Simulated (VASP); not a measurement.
Input of a VASP 6.6.1 run:

POSCAR

```
CdTe
1.0
    3.0652910000     -3.0946090000      0.0000000000
    3.0652910000      3.0946090000      0.0000000000
    0.0000000000      0.0000000000      6.0906520000
Te Cd
2 2
Direct
    0.2338630000      0.7661370000      0.2500000000
    0.7661370000      0.2338630000      0.7500000000
    0.7229700000      0.2770300000      0.2500000000
    0.2770300000      0.7229700000      0.7500000000
```

File INCAR.step1:

```
SYSTEM = CdTe
PREC     = Accurate       ! precision mode
ENCUT    = 520            ! plane-wave cutoff, eV
EDIFF    = 1E-5           ! SCF threshold, eV
ISMEAR   = -1             ! smearing method
SIGMA    = 0.05           ! smearing width, eV
LREAL    = .FALSE.        ! projectors in reciprocal space
LASPH    = .TRUE.         ! aspherical terms in the spheres
NELM     = 60             ! most SCF steps
ALGO     = Normal         ! electronic algorithm
ISIF     = 2              ! what is computed and relaxed
LWAVE    = .TRUE.         ! write WAVECAR
LCHARG   = .FALSE.        ! write CHGCAR
NBANDS   = 26             ! bands
GGA      = PE             ! functional
```

Contents of INCAR.step2:

```
SYSTEM = CdTe
PREC     = Accurate       ! precision mode
ENCUT    = 520            ! plane-wave cutoff, eV
EDIFF    = 1E-6           ! SCF threshold, eV
ISMEAR   = -1             ! smearing method
SIGMA    = 0.05           ! smearing width, eV
LREAL    = .FALSE.        ! projectors in reciprocal space
LASPH    = .TRUE.         ! aspherical terms in the spheres
NELM     = 60             ! most SCF steps
ALGO     = Normal         ! electronic algorithm
ISIF     = 2              ! what is computed and relaxed
LWAVE    = .FALSE.        ! write WAVECAR
LCHARG   = .FALSE.        ! write CHGCAR
GGA      = PE             ! functional
LHFCALC  = .TRUE.         ! exact exchange
AEXX     = 0.25           ! exact-exchange fraction
HFSCREEN = 0.15           ! screening, 1/A
PRECFOCK = Normal       
NBANDS   = 26             ! bands
ISTART   = 1
```

KPOINTS

```
Automatic mesh
0
G
  3 3 3
  0 0 0
```

Potentials or basis: VASP PAW PBE potentials, release 64 (Te, Cd).

Launch:

```console
$ cat potpaw_PBE.64/Te/POTCAR potpaw_PBE.64/Cd/POTCAR > POTCAR
$ cp INCAR.step1 INCAR
$ mpirun -np 1 vasp_std > vasp.out
$ cp INCAR.step2 INCAR
$ mpirun -np 1 vasp_std > vasp.out
```

Estimate the pressure.

-1.1 GPa.

Estimate the largest force.

0.092 eV/Å.

What does it give for the band gap on the k mesh?

Zero (bands 18 and 19 overlap by 0.37 eV).

Forces on the atoms (eV/Å):
```
Te   0.000 -0.092  0.000
Te   0.000  0.092  0.000
Cd   0.000  0.002  0.000
Cd   0.000 -0.002  0.000
```

Caveat: the k points lie up to 0.48 Å⁻¹ apart; the PAW data sets were made with another functional, which shifts forces and pressure a little; spin-orbit coupling is left out, which moves the levels of the heavy elements.

Timing: a run of the VASP calculation behind this (4 atoms in its input) took 46 min on one MPI rank of AMD EPYC 7R43 (Zen 3). The host was shared, so the time is rough.
